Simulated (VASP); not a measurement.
Here is a VASP 6.6.1 calculation.

File INCAR:

```
SYSTEM = PdSeO
  PREC = Accurate
  ENCUT = 700
  EDIFF = 1E-7
  ISMEAR = -1
  SIGMA = 0.02
  LREAL = .False.
  LASPH = .True.
  NELM = 120
  ALGO = Normal
  ISIF = 3
  LWAVE = .False.
  LCHARG = .False.
  LDIPOL = .True.
  IDIPOL = 3
  DIPOL = 0.5 0.5 0.307
  GGA = PS
  IBRION = 2
  NSW = 80
  EDIFFG = -0.005
  GGA_COMPAT = .False.
  NELMIN = 4
  NELMDL = -8
  LATTICE_CONSTRAINTS = .TRUE. .TRUE. .FALSE.
```

The input KPOINTS:

```
regular mesh
0
Gamma
  12 12 1
  0 0 0
```

Contents of POSCAR:

```
PdSeO
1.0
    3.4227213748      0.0000000000      0.0000000000
   -1.7113606874      2.9641636606      0.0000000000
    0.0000000000      0.0000000000     29.3526821848
Pd O Se
1 1 1
Direct
    0.0000000000      0.0000000000      0.3115159034
    0.3333333333      0.6666666667      0.3433865253
    0.6666666667      0.3333333333      0.2649453668
```

Potentials or basis: VASP PAW PBE potentials, release 64 (Pd, O, Se).

Command:

```console
$ cat potpaw_PBE.64/Pd/POTCAR potpaw_PBE.64/O/POTCAR potpaw_PBE.64/Se/POTCAR > POTCAR
$ mpirun -np 1 vasp_std > vasp.out
```

Predict the band gap on the k mesh.

0.36 eV (least direct gap 0.99 eV).

What does it give for the space group after relaxing (to 0.1 Å)?

P3m1 (No. 156).

What does it give for the relaxed cell?

a = 3.364 Å, b = 3.364 Å, c = 29.353 Å, α = 90.00°, β = 90.00°, γ = 120.00°.

Final structure:
```xyz
3
Lattice="3.3640 0.0000 0.0000 -1.6820 2.9133 0.0000 0.0000 0.0000 29.3527" Properties=species:S:1:pos:R:3 pbc="T T T"
Pd    0.0000    0.0000    9.1465
O     0.0000    1.9422   10.0752
Se    1.6820    0.9711    7.7783
```

Caveat: the relaxation moved the vacuum too, so the length across it says nothing of the material.

The PBEsol cell relaxation behind this (3 atoms in its input) took 21 min of wall time on one MPI rank of AMD EPYC 7R13 (Zen 3). The host was shared with other jobs, which can slow a run.
